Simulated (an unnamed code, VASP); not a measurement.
# Zn36H5C5NO36 in VASP and in the unnamed code

```xyz
83
Lattice="9.7500 0.0000 0.0000 0.0000 10.4140 0.0000 0.0000 0.0000 22.0674" Properties=species:S:1:pos:R:3 pbc="T T T"
Zn    1.6250    0.0000    2.5000
Zn    0.0000    2.6035    3.4382
Zn   -0.0048    0.0181    5.3604
Zn    1.6201    2.6359    6.2206
Zn    1.6341   -0.0034    8.2471
Zn    0.0039    2.8349    8.7782
Zn    1.6250    5.2070    2.5000
Zn    0.0000    7.8105    3.4382
Zn   -0.0011    5.2417    5.3610
Zn    1.6503    7.8462    6.2668
Zn    1.6246    5.2577    8.2453
Zn    0.0154    8.0295    8.7751
Zn    4.8750    0.0000    2.5000
Zn    3.2500    2.6035    3.4382
Zn    3.2504    0.0207    5.3591
Zn    4.8801    2.6361    6.2211
Zn    4.8659   -0.0031    8.2493
Zn    3.2498    2.7961    8.7482
Zn    4.8750    5.2070    2.5000
Zn    3.2500    7.8105    3.4382
Zn    3.2503    5.2330    5.3576
Zn    4.8491    7.8462    6.2692
Zn    4.8757    5.2572    8.2472
Zn    3.2493    7.9443    9.1343
Zn    8.1250    0.0000    2.5000
Zn    6.5000    2.6035    3.4382
Zn    6.5045    0.0178    5.3610
Zn    8.1248    2.6443    6.2293
Zn    8.1256    0.0263    8.2781
Zn    6.4963    2.8348    8.7786
Zn    8.1250    5.2070    2.5000
Zn    6.5000    7.8105    3.4382
Zn    6.5010    5.2419    5.3612
Zn    8.1247    7.8445    6.2258
Zn    8.1255    5.2412    8.2797
Zn    6.4849    8.0297    8.7764
O     1.6250    1.9630    2.5000
O     0.0000    4.5665    3.4382
O    -0.0055    1.9952    5.3541
O     1.6244    4.6147    6.2864
O     1.6137    1.9932    8.1560
O     0.0105    4.6611    9.1381
O     1.6250    7.1700    2.5000
O     0.0000    9.7735    3.4382
O     0.0121    7.2130    5.3656
O     1.6221    9.8259    6.2733
O     1.6539    7.2299    8.1816
O     0.0038    9.8593    9.1358
O     4.8750    1.9630    2.5000
O     3.2500    4.5665    3.4382
O     3.2502    1.9980    5.3562
O     4.8757    4.6151    6.2875
O     4.8863    1.9935    8.1564
O     3.2498    4.6256    9.1147
O     4.8750    7.1700    2.5000
O     3.2500    9.7735    3.4382
O     3.2504    7.2008    5.3498
O     4.8778    9.8257    6.2745
O     4.8447    7.2302    8.1861
O     3.2497    9.8656    9.1022
O     8.1250    1.9630    2.5000
O     6.5000    4.5665    3.4382
O     6.5053    1.9950    5.3541
O     8.1250    4.6228    6.2959
O     8.1251    2.0102    8.1711
O     6.4906    4.6611    9.1382
O     8.1250    7.1700    2.5000
O     6.5000    9.7735    3.4382
O     6.4868    7.2133    5.3664
O     8.1251    9.8244    6.2969
O     8.1247    7.2181    8.1719
O     6.4972    9.8598    9.1350
N     3.2108    7.5192   11.1426
C     3.2007    6.2824   11.6799
C     3.1605    6.0915   13.0581
C     3.1282    7.2029   13.8988
C     3.1391    8.4787   13.3338
C     3.1806    8.5994   11.9499
H     3.2250    5.4562   10.9582
H     3.1523    5.0789   13.4587
H     3.0962    7.0785   14.9814
H     3.1157    9.3736   13.9538
H     3.1926    9.5598   11.4283
```

Alike in both runs: task single point; functional revPBE; dispersion D3(BJ); k mesh 1 × 1 × 1; occupations gaussian, width 0.03 eV; no spin polarisation.

```csv
,VASP,unnamed code
version,VASP 6.6.1,unnamed code
potentials or method,"VASP PAW PBE potentials, release 64 (Zn, O, N, C, H)","scalar-relativistic, plane waves, PAW"
plane-wave cutoff (eV),520,420
valence electrons in the cell,678,678
```

|  | VASP | unnamed code | unnamed code less VASP |
| --- | --- | --- | --- |
| rms of the force components (eV/Å) | 0.310 | 0.316 | +0.0055 |

VASP's potentials were made for PBE, not for revPBE.

Time and hardware:

- unnamed code: 3 s of wall time on 1 NVIDIA H100 GPU, with 4 threads of an AMD EPYC 7R13 (Zen 3).

Each run was timed once on a shared host, so it is rough. A time includes anything else that the run computed. The unnamed code was a development build.
